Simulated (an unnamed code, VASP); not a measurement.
**H4NF: VASP beside the unnamed code**

POSCAR

```
H4NF
1.0
    4.5077760000      0.0000000000      0.0000000000
   -2.2538880000      3.9038500000      0.0000000000
    0.0000000000      0.0000000000      7.2738190000
N H F
2 8 2
Direct
    0.3333000000      0.6667000000      0.3735000000
    0.6666000000      0.3333000000      0.8735000000
    0.3333000000      0.6667000000      0.2308000000
    0.6666000000      0.3333000000      0.7308000000
    0.4583000000      0.5417000000      0.4214000000
    0.9166000000      0.4583000000      0.9214000000
    0.4583000000      0.9166000000      0.4214000000
    0.5417000000      0.4583000000      0.9214000000
    0.0834000000      0.5417000000      0.4214000000
    0.5417000000      0.0834000000      0.9214000000
    0.3333000000      0.6667000000      0.0000000000
    0.6666000000      0.3333000000      0.5000000000
```

The input INCAR.step1:

```
ALGO = Normal
EDIFF = 1E-5
ENCUT = 660
GGA = PE
GGA_COMPAT = False
ISMEAR = -1
LASPH = True
LCHARG = False
LREAL = False
LWAVE = True
NBANDS = 28
NELM = 120
PREC = Accurate
SIGMA = 0.0817
```

File INCAR.step2:

```
ALGO = Normal
EDIFF = 1E-6
ENCUT = 660
GGA_COMPAT = False
ISIF = 2
ISMEAR = -1
ISTART = 1
LASPH = True
LCHARG = True
LELF = True
LMIXTAU = True
LREAL = False
LVHAR = True
LWAVE = False
METAGGA = R2SCAN
NBANDS = 28
NELM = 120
PREC = Accurate
SIGMA = 0.0817
```

KPOINTS

```
k-points
0
Gamma
  7 7 4
```

Input for the unnamed code:

```yaml
crystal:
  lattice:
    - [4.507776, 0.0, 0.0]
    - [-2.253888, 3.90385, 0.0]
    - [0.0, 0.0, 7.273819]
  atoms:
    - { symbol: "N", position: [0.3333, 0.6667, 0.3735] }
    - { symbol: "N", position: [0.6666, 0.3333, 0.8735] }
    - { symbol: H, position: [0.3333, 0.6667, 0.2308] }
    - { symbol: H, position: [0.6666, 0.3333, 0.7308] }
    - { symbol: H, position: [0.4583, 0.5417, 0.4214] }
    - { symbol: H, position: [0.9166, 0.4583, 0.9214] }
    - { symbol: H, position: [0.4583, 0.9166, 0.4214] }
    - { symbol: H, position: [0.5417, 0.4583, 0.9214] }
    - { symbol: H, position: [0.0834, 0.5417, 0.4214] }
    - { symbol: H, position: [0.5417, 0.0834, 0.9214] }
    - { symbol: F, position: [0.3333, 0.6667, 0.0] }
    - { symbol: F, position: [0.6666, 0.3333, 0.5] }
  symmetry: { tolerance: 0.0003 }
kpoints:
  mp_grid: { grid: [7, 7, 4], shift: [0, 0, 0] }
  band_path:
    path:
      - [0.0, 0.0, 0.0]
      - [0.49999993, 9.0e-08, 0.0]
      - [0.33333329, 0.33333347, 0.0]
      - [0.0, 0.0, 0.0]
      - [0.0, 0.0, 0.5]
      - [0.49999993, 9.0e-08, 0.5]
      - [0.33333329, 0.33333347, 0.5]
      - [0.0, 0.0, 0.5]
      - [0.49999993, 9.0e-08, 0.5]
      - [0.49999993, 9.0e-08, 0.0]
      - [0.33333329, 0.33333347, 0.5]
    npoints: 6
magnetization:
  spin_polarized: false
scf:
  occupations: { method: fermi_dirac, width: 0.0817 }
  lower_state_search: "off"
  max_iter: 200
hamiltonian:
  pseudopotentials: { kind: paw }
  xc: r2scan
basis:
  ecutwfc: 500
  fft_grid_basis: typed
output:
  forces: true
  stress: true
  eigenvalues: true
  bader: true
  populations: true
  elf: true
  write_potential: true
  volumetric_format: npy
  dos:
    e_range: [-12, 8]
    de: 0.05
    projected: { site_lists: { F: [F], H: [H], "N": ["N"] } }
checkpoint:
  read: saved_state
```

Alike in both runs: task single point; functional r2SCAN; k mesh 7 × 7 × 4; occupations fermi-dirac, width 0.0817 eV; no spin polarisation.

|  | VASP | unnamed code |
| --- | --- | --- |
| version | VASP 6.6.1 | unnamed code |
| potentials or method | VASP PAW PBE potentials, release 64 (N, H, F) | PAW plane waves |
| plane-wave cutoff (eV) | 660 | 500 |
| valence electrons in the cell | 32 | 32 |

```csv
,VASP,unnamed code,unnamed code less VASP
gap on the k mesh at the Fermi level (eV),6.43,6.42,-0.007
pressure (GPa),-0.8,-0.7,+0.11
"traceless stress, the component that is largest in VASP (GPa)",0.21,0.21,+0.003
rms of the force components (eV/Å),0.122,0.093,-0.0287
```

VASP's potentials were made for PBE, not for r2SCAN. Atom by atom the forces differ by 0.030 eV/Å (rms over components). The unnamed code's warnings: structure snapped to symmetry, xc potential rough in thin density.
